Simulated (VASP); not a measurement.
# AgCl (Fm-3m) in VASP: relaxation of cell and atoms with LDA

Aim: the relaxation of cell and atoms of AgCl with LDA.

Everything below comes from runs of VASP 6.6.1. Logs are shortened: lines on timing, memory, paths and dates and some standing lists are left out, and cuts for length are marked.

### 1 The cell of the first run

Symmetry: Fm-3m, No. 225, cubic system. Conventional cell: a = 5.545 Å, b = 5.545 Å, c = 5.545 Å, α = 90.00°, β = 90.00°, γ = 90.00°. Within 3.7 Å of Ag (site symmetry m-3m) lie 6 Cl at 2.77 Å. Cl (site symmetry m-3m) has 6 Ag at 2.77 Å within 3.7 Å.

### 2 Relaxation of cell and atoms, LDA

INCAR reads:

```
SYSTEM = AgCl
  PREC = Accurate
  ENCUT = 500
  EDIFF = 1E-7
  ISMEAR = 0
  SIGMA = 0.02
  LREAL = .False.
  LASPH = .True.
  NELM = 120
  ALGO = Normal
  ISIF = 3
  LWAVE = .False.
  LCHARG = .False.
  IBRION = 2
  NSW = 100
  EDIFFG = -0.002
  GGA_COMPAT = .False.
  NELMIN = 4
```

KPOINTS reads:

```
Automatic mesh
0
Gamma
  8 8 8
  0 0 0
```

POSCAR reads:

```
AgCl
1.0
    0.0000000000      2.7726630000      2.7726630000
    2.7726630000      0.0000000000      2.7726630000
    2.7726630000      2.7726630000      0.0000000000
Ag Cl
1 1
Direct
    0.0000000000      0.0000000000      0.0000000000
    0.5000000000      0.5000000000      0.5000000000
```

Potentials or basis: VASP PAW LDA potentials, release 64 (Ag, Cl).

Launch:

```sh
$ cat potpaw_LDA.64/Ag/POTCAR potpaw_LDA.64/Cl/POTCAR > POTCAR
$ mpirun -np 1 vasp_std > vasp.out
```

OUTCAR:

```text
SYSTEM = AgCl
   PREC = Accurate
   ENCUT = 500
   EDIFF = 1E-7
   ISMEAR = 0
   LREAL = .False.
   LASPH = .True.
   NELM = 120
   ISIF = 3
   IBRION = 2
   NSW = 100
   EDIFFG = -0.002
   NELMIN = 4

 ion  position               nearest neighbor table
   1  0.000  0.000  0.000-   2 2.77   2 2.77   2 2.77   2 2.77   2 2.77   2 2.77
   2  0.500  0.500  0.500-   1 2.77   1 2.77   1 2.77   1 2.77   1 2.77   1 2.77

  LATTYP: Found a face centered cubic cell.
 ALAT       =     5.5453260000

  Lattice vectors:

 A1 = (   0.0000000000,   2.7726630000,   2.7726630000)
 A2 = (   2.7726630000,   0.0000000000,   2.7726630000)
 A3 = (   2.7726630000,   2.7726630000,   0.0000000000)

Analysis of symmetry for initial positions (statically):
=====================================================================
 Subroutine PRICEL returns:
 Original cell was already a primitive cell.

 Routine SETGRP: Setting up the symmetry group for a
 face centered cubic supercell.

 Subroutine GETGRP returns: Found 48 space group operations
 (whereof 48 operations were pure point group operations)
 out of a pool of 48 trial point group operations.

The static configuration has the point symmetry O_h .

Analysis of symmetry for dynamics (positions and initial velocities):
=====================================================================
 Subroutine PRICEL returns:
 Original cell was already a primitive cell.

 Routine SETGRP: Setting up the symmetry group for a
 face centered cubic supercell.

 Subroutine GETGRP returns: Found 48 space group operations
 (whereof 48 operations were pure point group operations)
 out of a pool of 48 trial point group operations.

The dynamic configuration has the point symmetry O_h .

 Subroutine INISYM returns: Found 48 space group operations
 (whereof 48 operations are pure point group operations),
 and found     1 'primitive' translations

----------------------------------------------------------------------------------------

                                     Primitive cell

  volume of cell :      42.6306

  direct lattice vectors                    reciprocal lattice vectors
     0.000000000  2.772663000  2.772663000    -0.180332049  0.180332049  0.180332049
     2.772663000  0.000000000  2.772663000     0.180332049 -0.180332049  0.180332049
     2.772663000  2.772663000  0.000000000     0.180332049  0.180332049 -0.180332049

  length of vectors
     3.921137618  3.921137618  3.921137618     0.312344271  0.312344271  0.312344271

  position of ions in fractional coordinates (direct lattice)
     0.000000000  0.000000000  0.000000000
     0.500000000  0.500000000  0.500000000

  ion indices of the primitive-cell ions
   primitive index   ion index
                 1           1
                 2           2

----------------------------------------------------------------------------------------

 KPOINTS: Automatic mesh

Automatic generation of k-mesh.
 Grid dimensions read from file:
 generate k-points for:    8    8    8

 Generating k-lattice:

  Cartesian coordinates                     Fractional coordinates (reciprocal lattice)
    -0.022541506  0.022541506  0.022541506     0.125000000  0.000000000  0.000000000
     0.022541506 -0.022541506  0.022541506     0.000000000  0.125000000  0.000000000
     0.022541506  0.022541506 -0.022541506     0.000000000  0.000000000  0.125000000

  Length of vectors
     0.039043034  0.039043034  0.039043034

  Shift w.r.t. Gamma in fractional coordinates (k-lattice)
     0.000000000  0.000000000  0.000000000

 Subroutine IBZKPT returns following result:
 ===========================================

 Found     29 irreducible k-points:

 Following reciprocal coordinates:
            Coordinates               Weight
  0.000000  0.000000  0.000000      1.000000
  0.125000  0.000000  0.000000      8.000000
  0.250000  0.000000  0.000000      8.000000
  0.375000  0.000000  0.000000      8.000000
  0.500000  0.000000  0.000000      4.000000
  0.125000  0.125000  0.000000      6.000000
[... 16 lines left out ...]
  0.500000  0.250000  0.125000     48.000000
 -0.375000  0.250000  0.125000     24.000000
 [... further k-points ...]
   k-points           NKPTS =     29   k-points in BZ     NKDIM =     29   number of bands    NBANDS=     13
   number of dos      NEDOS =    301   number of ions     NIONS =      2
   total plane-waves  NPLWV =  27000
   dimension x,y,z NGX =    30 NGY =   30 NGZ =   30
   dimension x,y,z NGXF=    60 NGYF=   60 NGZF=   60
   ions per type =               1   1
   NGX,Y,Z   is equivalent  to a cutoff of  12.72, 12.72, 12.72 a.u.
   NGXF,Y,Z  is equivalent  to a cutoff of  25.44, 25.44, 25.44 a.u.
 SYSTEM =  AgCl
   PREC   = accura    normal or accurate (medium, high low for compatibility)
   ISTART =      0    job   : 0-new  1-cont  2-samecut
   ICHARG =      2    charge: 1-file 2-atom 10-const
   ISPIN  =      1    spin polarized calculation?
   LNONCOLLINEAR =      F non collinear calculations
   LSORBIT =      F    spin-orbit coupling
   LASPH  =      T    aspherical Exc in radial PAW
   ENCUT  =  500.0 eV  36.75 Ry    6.06 a.u.   7.15  7.15  7.15*2*pi/ulx,y,z
   NELM   =    120;   NELMIN=  4; NELMDL= -5     # of ELM steps
   EDIFF  = 0.1E-06   stopping-criterion for ELM
   LREAL  =      F    real-space projection
   EDIFFG = -.2E-02   stopping-criterion for IOM
   NSW    =    100    number of steps for IOM
   IBRION =      2    ionic relax: 0-MD 1-quasi-New 2-CG
   NFREE  =      1    steps in history (QN), initial steepest desc. (CG)
   ISIF   =      3    stress and relaxation
   ISYM   =      2    0-nonsym 1-usesym 2-fastsym
   POTIM  = 0.5000    time-step for ionic-motion
   TEBEG  =    0.0;   TEEND  =   0.0 temperature during run
   PSTRESS=    0.0 pullay stress
   NELECT =      18.0000    total number of electrons
   NUPDOWN=      -1.0000    fix difference up-down
   EMIN   =  10.00;   EMAX   =-10.00  energy-range for DOS
   EFERMI =   0.00;   METHOD = LEGACY
   ISMEAR =     0;   SIGMA  =   0.02  broadening in eV -4-tet -1-fermi 0-gaus
   EFERMI_NEDOS =   21; number of points for ismear=-14 and -15
   IALGO  =     38    algorithm
   IMIX   =      4    mixing-type and parameters
     AMIX     =   0.40;   BMIX     =  1.00
     AMIX_MAG =   1.60;   BMIX_MAG =  1.00
  volume/ion in A,a.u.               =      21.32       143.84
  Fermi-wavevector in a.u.,A,eV,Ry     =   1.228170  2.320905 20.523058  1.508402
  Thomas-Fermi vector in A             =   2.363106
   LORBIT       =      0    0 simple, 1 ext, 2 COOP (PROOUT), +10 PAW based schemes
   GGA     = CA    functional components
   LHFCALC =     F    Hartree Fock is set to
   AEXX    =    0.0000 exact exchange contribution
   IVDW    =     0    specifies the selected vdW correction
   LEPSILON=     F    determine dielectric tensor
   LRPA    =     F    only Hartree local field effects (RPA)
 conjugate gradient relaxation of ions
 non-spin polarized calculation
 Gauss-broadening in eV      SIGMA  =   0.02
  energy-cutoff  :      500.00
  volume of cell :       42.63
 maximum number of plane-waves:      1106
 NGX is ok and might be reduce to    30

--------------------------------------- Ionic step        1  -------------------------------------------

 number of electron      18.0000005 magnetization

 Free energy of the ion-electron system (eV)
  ---------------------------------------------------
  ext. energy  EPLUGINS =         0.00000000
  ---------------------------------------------------
  free energy    TOTEN  =        -6.71283311 eV

  energy without entropy =       -6.71283311  energy(sigma->0) =       -6.71283311

 E-fermi :   3.7075     XC(G=0): -10.4425

 val. band max:        3.5847110262   @ k =   0.5000   0.0000   0.0000
 cond. band min:       4.2265390234   @ k =   0.0000   0.0000   0.0000
 fundamental gap:      0.6418279973
 Fermi energy:         3.7074598805

 k-point     1 :       0.0000    0.0000    0.0000
  band No.  band energies     occupation
      1     -11.4655      2.00000
      2       1.0614      2.00000
      3       1.0614      2.00000
      4       1.0614      2.00000
      5       1.0996      2.00000
      6       1.0996      2.00000
      7       1.2793      2.00000
      8       1.2793      2.00000
      9       1.2793      2.00000
     10       4.2265      0.00000
     11      14.3244      0.00000
     12      14.3244      0.00000
     13      14.3244      0.00000

 k-point     2 :       0.1250    0.0000    0.0000
  band No.  band energies     occupation
      1     -11.4026      2.00000
      2       0.3868      2.00000
      3       0.4472      2.00000
      4       0.4472      2.00000
      5       1.1175      2.00000
      6       1.1175      2.00000
      7       1.3706      2.00000
      8       2.0016      2.00000
      9       2.0016      2.00000
     10       4.9727      0.00000
     11      12.8731      0.00000
[... 412 lines left out ...]
 POSITION                                       TOTAL-FORCE (eV/Angst)
 -----------------------------------------------------------------------------------
      5.34767      2.67384      2.67384         0.000000     -0.000000      0.000000
      2.67384      2.67384      2.67384        -0.000000      0.000000     -0.000000
 -----------------------------------------------------------------------------------
    total drift:                                0.000000      0.000000      0.000000

  FREE ENERGIE OF THE ION-ELECTRON SYSTEM (eV)
  ---------------------------------------------------
  free  energy   TOTEN  =        -6.7949150237 eV

  energy  without entropy=       -6.7949150237  energy(sigma->0) =       -6.79491502

--------------------------------------- Ionic step        3  -------------------------------------------

 number of electron      17.9999997 magnetization

 Free energy of the ion-electron system (eV)
  ---------------------------------------------------
  ext. energy  EPLUGINS =         0.00000000
  ---------------------------------------------------
  free energy    TOTEN  =        -6.79504252 eV

  energy without entropy =       -6.79504252  energy(sigma->0) =       -6.79504252

 E-fermi :   5.1394     XC(G=0): -10.9787

 val. band max:        5.0130459318   @ k =   0.5000   0.0000   0.0000
 cond. band min:       5.6679909908   @ k =   0.0000   0.0000   0.0000
 fundamental gap:      0.6549450589
 Fermi energy:         5.1393548126

 k-point     1 :       0.0000    0.0000    0.0000
  band No.  band energies     occupation
      1     -10.7960      2.00000
      2       2.0056      2.00000
      3       2.0056      2.00000
      4       2.0056      2.00000
      5       2.0525      2.00000
      6       2.0525      2.00000
      7       2.2580      2.00000
      8       2.2580      2.00000
      9       2.2580      2.00000
     10       5.6680      0.00000
     11      15.7230      0.00000
     12      15.7230      0.00000
     13      15.7230      0.00000

 k-point     2 :       0.1250    0.0000    0.0000
  band No.  band energies     occupation
      1     -10.7132      2.00000
      2       1.2268      2.00000
      3       1.2937      2.00000
      4       1.2937      2.00000
      5       2.0774      2.00000
      6       2.0774      2.00000
      7       2.3901      2.00000
      8       3.1070      2.00000
      9       3.1070      2.00000
     10       6.4721      0.00000
     11      14.2314      0.00000
[... 376 lines left out ...]
 POSITION                                       TOTAL-FORCE (eV/Angst)
 -----------------------------------------------------------------------------------
      0.00000      0.00000      0.00000         0.000000      0.000000     -0.000000
      2.67730      2.67730      2.67730         0.000000      0.000000      0.000000
 -----------------------------------------------------------------------------------
    total drift:                               -0.000000      0.000000      0.000000

  FREE ENERGIE OF THE ION-ELECTRON SYSTEM (eV)
  ---------------------------------------------------
  free  energy   TOTEN  =        -6.7950425248 eV

  energy  without entropy=       -6.7950425248  energy(sigma->0) =       -6.79504252

 reached required accuracy - stopping structural energy minimisation
```

It took 22 s on 1 thread of Intel Xeon 8481C, shared host; peak memory 0.16 GiB.

What came out:

| Item | Value |
| --- | --- |
| Free energy | -6.7950 eV |
| Relaxed volume | 19.19 Å³/atom |
| Relaxed cell | a = 3.786 Å, b = 3.786 Å, c = 3.786 Å, α = 60.00°, β = 60.00°, γ = 60.00° |
| Space group after relaxing (to 0.1 Å) | Fm-3m (No. 225) |
| Energy gained by relaxing | 41.1 meV/atom |
| Ionic steps | 3 |
| Pressure after relaxing | 0.0 GPa |
| Band gap on the k mesh | 0.66 eV (least direct gap 3.37 eV) |

Step by step:
```csv
step,energy change (eV),largest force (eV/Å),pressure (GPa),volume (Å³)
1,0.0000,0.0000,-5.55,42.63
2,-0.0821,0.0000,0.28,38.23
3,-0.0822,0.0000,0.00,38.38
```

Final structure:
```cif
data_structure
_symmetry_space_group_name_H-M 'P 1'
_symmetry_Int_Tables_number 1
_cell_length_a 3.7863
_cell_length_b 3.7863
_cell_length_c 3.7863
_cell_angle_alpha 60.000
_cell_angle_beta 60.000
_cell_angle_gamma 60.000
_cell_volume 38.38
loop_
_atom_site_label
_atom_site_type_symbol
_atom_site_fract_x
_atom_site_fract_y
_atom_site_fract_z
_atom_site_occupancy
Ag1 Ag 0.00000 0.00000 0.00000 1
Cl1 Cl 0.50000 0.50000 0.50000 1
```

Caveat: semilocal functionals underestimate gaps, and a narrow one can read as zero. A k mesh can miss the band edges.
